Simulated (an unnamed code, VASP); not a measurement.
One calculation of InP2, two programs

POSCAR

```
InP2
1.0
    5.4651870000      0.0000000000      0.0000000000
    0.0000000000      6.2514110000      0.0000000000
    0.0000000000      0.0000000000      3.0425890000
In P
2 4
Direct
    0.0000000000      0.0000000000      0.0000000000
    0.5000000000      0.5000000000      0.5000000000
    0.1701000000      0.3671000000      0.0000000000
    0.8299000000      0.6329000000      0.0000000000
    0.6701000000      0.1329000000      0.5000000000
    0.3299000000      0.8671000000      0.5000000000
```

File INCAR.step1:

```
ALGO = Normal
EDIFF = 1E-5
ENCUT = 550
GGA = PE
GGA_COMPAT = F
ISMEAR = -1
LASPH = T
LCHARG = F
LREAL = F
LWAVE = T
NBANDS = 32
NELM = 120
PREC = Accurate
SIGMA = 0.1014
```

Contents of INCAR.step2:

```
ALGO = Normal
EDIFF = 1E-6
ENCUT = 550
GGA_COMPAT = F
ISIF = 2
ISMEAR = -1
ISTART = 1
LASPH = T
LCHARG = F
LMIXTAU = T
LREAL = F
LWAVE = F
METAGGA = R2SCAN
NBANDS = 32
NELM = 120
PREC = Accurate
SIGMA = 0.1014
```

Contents of KPOINTS:

```
k-points
0
Gamma
  6 6 11
```

Input for the unnamed code:

```yaml
crystal:
  lattice:
    - [5.465187, 0.0, 0.0]
    - [0.0, 6.251411, 0.0]
    - [0.0, 0.0, 3.042589]
  atoms:
    - { symbol: In, position: [0.0, 0.0, 0.0] }
    - { symbol: In, position: [0.5, 0.5, 0.5] }
    - { symbol: P, position: [0.1701, 0.3671, 0.0] }
    - { symbol: P, position: [0.8299, 0.6329, 0.0] }
    - { symbol: P, position: [0.6701, 0.1329, 0.5] }
    - { symbol: P, position: [0.3299, 0.8671, 0.5] }
  symmetry: { tolerance: 0.0003 }
kpoints:
  mp_grid: { grid: [6, 6, 11], shift: [0, 0, 0] }
  band_path:
    path:
      - [0.0, 0.0, 0.0]
      - [0.5, 0.0, 0.0]
      - [0.5, 0.5, 0.0]
      - [0.0, 0.5, 0.0]
      - [0.0, 0.0, 0.0]
      - [0.0, 0.0, 0.5]
      - [0.5, 0.0, 0.5]
      - [0.5, 0.5, 0.5]
      - [0.0, 0.5, 0.5]
      - [0.0, 0.0, 0.5]
      - [0.5, 0.0, 0.0]
    npoints: 6
magnetization:
  spin_polarized: false
scf:
  occupations: { method: fermi_dirac, width: 0.1014 }
  lower_state_search: "off"
  max_iter: 200
hamiltonian:
  pseudopotentials: { kind: paw }
  xc: r2scan
basis:
  ecutwfc: 500
  fft_grid_basis: typed
output:
  forces: true
  stress: true
  eigenvalues: true
  bader: true
  populations: true
  elf: true
  write_potential: true
  volumetric_format: npy
  dos:
    e_range: [-12, 8]
    de: 0.05
    projected: { site_lists: { In: [In], P: [P] } }
checkpoint:
  read: saved_state
```

Alike in both runs: task single point; functional r2SCAN; k mesh 6 × 6 × 11; occupations fermi-dirac, width 0.1014 eV; no spin polarisation.

|  | VASP | unnamed code |
| --- | --- | --- |
| version | VASP 6.6.1 | unnamed code |
| potentials or method | VASP PAW PBE potentials, release 64 (In_d, P) | PAW plane waves |
| plane-wave cutoff (eV) | 550 | 500 |
| valence electrons in the cell | 46 | 46 |

```csv
,VASP,unnamed code,unnamed code less VASP
pressure (GPa),22.5,22.8,+0.31
"traceless stress, the component that is largest in VASP (GPa)",8.51,8.38,-0.130
rms of the force components (eV/Å),1.548,1.548,-0.0001
```

VASP's potentials were made for PBE, not for r2SCAN. Atom by atom the forces differ by 0.001 eV/Å (rms over components). The functional is the same, so the differences come from potentials, cutoffs and numerics.
